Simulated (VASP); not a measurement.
The system is N, in a box.

```
CELL_PARAMETERS angstrom
10.50000 0.00000 0.00000
0.00000 11.00000 0.00000
0.00000 0.00000 11.50000
ATOMIC_POSITIONS crystal
N 0.50000 0.50455 0.50000
```

Program: VASP 6.6.1. Alike in all runs: task single point; spin collinear, ferromagnetic start; cell as given; k mesh 1 × 1 × 1; smearing gaussian 0.005 eV.

**Question.** Order these runs on this cell by their band gap on the k mesh, lowest first.
A. level RPBE; potentials or basis VASP PAW PBE potentials, release 64 (N); cutoff (eV) 520
B. level r2SCAN; potentials or basis VASP PAW PBE potentials, release 64 (N); cutoff (eV) 580
C. level LDA; potentials or basis VASP PAW LDA potentials, release 64 (N); cutoff (eV) 520

**Answer.** C (3.88 eV), A (4.19 eV), B (5.71 eV).

Time and hardware: 3 timed runs behind this took 2.6 to 12 min of wall time each, on one MPI rank of Intel Xeon (Emerald Rapids) or Intel Xeon 8481C. The hosts were shared with other jobs.
